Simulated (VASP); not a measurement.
Wanted: the native input for a VASP 6.6.1 run.

- Task: relaxation of volume and atoms at fixed shape
- Functional: PBEsol
- Potentials or basis: VASP PAW PBE potentials, release 64 (Mg, Si, Ge_d)
- Cutoff: 550 eV
- k mesh: 1 × 1 × 1, shifted
- Occupations: fermi-dirac, width 0.05 eV
- Spin: no spin polarisation
- Dipole correction: no
- Further INCAR settings: LREAL = Auto; ALGO = Normal; EDIFF = 1e-07; ISYM = -1; IBRION = 2; EDIFFG = -0.03; NSW = 100; ISIF = 8

The structure of Mg32Si13Ge3 lies in POSCAR:

```
Mg32Si13Ge3
1.0
   12.6642980000      0.0000000000      0.0000000000
    0.0000000000     12.6642980000      0.0000000000
    0.0000000000      0.0000000000     12.6642980000
Mg Si Ge
64 26 6
Direct
    0.3749270000      0.1269570000      0.1247940000
    0.3730430000      0.1240490000      0.6234610000
    0.3751900000      0.6238670000      0.1233030000
    0.3776010000      0.6254400000      0.6258920000
    0.8741950000      0.1238400000      0.1249180000
    0.8755020000      0.1252510000      0.6262250000
    0.8747870000      0.6270200000      0.1268870000
    0.8762200000      0.6278470000      0.6242690000
    0.1228610000      0.3753480000      0.1245040000
    0.1236680000      0.3747040000      0.6244290000
    0.1237560000      0.8760580000      0.1246720000
    0.1238820000      0.8767910000      0.6241380000
    0.6258470000      0.3742500000      0.1255260000
    0.6252930000      0.3761990000      0.6260010000
    0.6260340000      0.8732050000      0.1236690000
    0.6247180000      0.8762090000      0.6216230000
    0.1227040000      0.1262590000      0.3720140000
    0.1252530000      0.1263880000      0.8739030000
    0.1272790000      0.6267720000      0.3763600000
    0.1255120000      0.6239510000      0.8768160000
    0.6265860000      0.1236030000      0.3734190000
    0.6269460000      0.1237370000      0.8746600000
    0.6258200000      0.6240110000      0.3749970000
    0.6232020000      0.6245020000      0.8752500000
    0.1243600000      0.1260720000      0.1257770000
    0.1254630000      0.1219830000      0.6236310000
    0.1251630000      0.6240130000      0.1258880000
    0.1252860000      0.6259820000      0.6240020000
    0.6256290000      0.1255340000      0.1238730000
    0.6265850000      0.1246430000      0.6228610000
    0.6236120000      0.6264220000      0.1256650000
    0.6265310000      0.6246340000      0.6267510000
    0.3754260000      0.3737980000      0.3769940000
    0.3743530000      0.3744040000      0.8767400000
    0.3771800000      0.8750110000      0.3756800000
    0.3742080000      0.8757340000      0.8762300000
    0.8752790000      0.3775060000      0.3764080000
    0.8776720000      0.3755940000      0.8731930000
    0.8746170000      0.8750390000      0.3757980000
    0.8759250000      0.8752370000      0.8764220000
    0.3730590000      0.3775180000      0.1259210000
    0.3755220000      0.3751180000      0.6237820000
    0.3747940000      0.8755230000      0.1250280000
    0.3747380000      0.8743180000      0.6247400000
    0.8732180000      0.3782300000      0.1254170000
    0.8771850000      0.3747300000      0.6256270000
    0.8761230000      0.8767420000      0.1275000000
    0.8747280000      0.8738390000      0.6270810000
    0.3757680000      0.1238290000      0.3755780000
    0.3744640000      0.1217740000      0.8734950000
    0.3778660000      0.6252200000      0.3775330000
    0.3754240000      0.6254740000      0.8738880000
    0.8764510000      0.1287650000      0.3743830000
    0.8741000000      0.1205790000      0.8737360000
    0.8725510000      0.6237900000      0.3743060000
    0.8753070000      0.6271060000      0.8748590000
    0.1290550000      0.3737020000      0.3735310000
    0.1244210000      0.3727950000      0.8726400000
    0.1258950000      0.8769220000      0.3749300000
    0.1215510000      0.8731400000      0.8759570000
    0.6249400000      0.3744350000      0.3736760000
    0.6269460000      0.3749650000      0.8735940000
    0.6258890000      0.8774390000      0.3750040000
    0.6252800000      0.8725200000      0.8760770000
    0.9987850000      0.0010750000      0.9992530000
    0.9995490000      0.9992040000      0.5020120000
    0.9985650000      0.4999500000      0.5014420000
    0.5020310000      0.0001980000      0.0023650000
    0.4997960000      0.9996250000      0.4996140000
    0.5018080000      0.4995990000      0.9981410000
    0.4994990000      0.5005820000      0.5015360000
    0.2515570000      0.2507680000      0.0005330000
    0.2504410000      0.7522660000      0.5021560000
    0.7496330000      0.2504720000      0.0002060000
    0.7483430000      0.2521060000      0.4990050000
    0.7502030000      0.7477600000      0.0009120000
    0.7500760000      0.7485170000      0.4986130000
    0.2486570000      0.9997390000      0.2498610000
    0.2510270000      0.9988640000      0.7519600000
    0.2498650000      0.4998850000      0.7489370000
    0.7503030000      0.9980730000      0.2491640000
    0.7506330000      0.9984350000      0.7525450000
    0.7511290000      0.5028310000      0.2485390000
    0.7489960000      0.5008110000      0.7523280000
    0.9975150000      0.2492880000      0.2490450000
    0.0003570000      0.2482590000      0.7494460000
    0.0017630000      0.7520800000      0.2519620000
    0.0000040000      0.7483720000      0.7496870000
    0.4980980000      0.7484090000      0.2500650000
    0.4982510000      0.7519820000      0.7516480000
    0.0022780000      0.5011150000      0.9988230000
    0.2519780000      0.2508230000      0.4997030000
    0.2519470000      0.7495730000      0.9978550000
    0.2518550000      0.5000890000      0.2499510000
    0.4987990000      0.2472690000      0.2513030000
    0.4976800000      0.2514710000      0.7527190000
```

One way to write it, as run:

INCAR

```
SYSTEM = Mg32Si13Ge3
ALGO = Normal
EDIFF = 1E-7
EDIFFG = -0.03
ENCUT = 550
GGA = PS
GGA_COMPAT = .False.
IBRION = 2
ISIF = 8
ISMEAR = -1
ISYM = -1
KPAR = 1
LASPH = .True.
LCHARG = .False.
LREAL = Auto
LWAVE = .False.
NELM = 120
NELMIN = 4
NSW = 100
PREC = Accurate
SIGMA = 0.05
```

KPOINTS

```
explicit points
1
Reciprocal
  0.25000000   0.25000000   0.25000000 1
```

Potentials or basis: VASP PAW PBE potentials, release 64 (Mg, Si, Ge_d).

Launch:

```sh
$ cat potpaw_PBE.64/Mg/POTCAR potpaw_PBE.64/Si/POTCAR potpaw_PBE.64/Ge_d/POTCAR > POTCAR
$ mpirun -np 4 vasp_std > vasp.out
```

Results of the run:

| Quantity | Value |
| --- | --- |
| Relaxed volume | 21.16 Å³/atom |
| Relaxed cell | a = 12.664 Å, b = 12.664 Å, c = 12.664 Å, α = 90.00°, β = 90.00°, γ = 90.00° |
| Space group after relaxing (to 0.1 Å) | P1 (No. 1) |
| Energy gained by relaxing | 2.5 meV/atom |
| Ionic steps | 8 |
| Pressure after relaxing | 0.0 GPa |
| Largest force after relaxing | 0.022 eV/Å |

Caveat: the PAW data sets were made with another functional, which shifts forces and pressure a little.

Wall time 15 min on 4 MPI ranks on AMD EPYC 9R45 96-Core Processor (Zen 5), on a shared host, peak memory 0.69 GiB a rank.
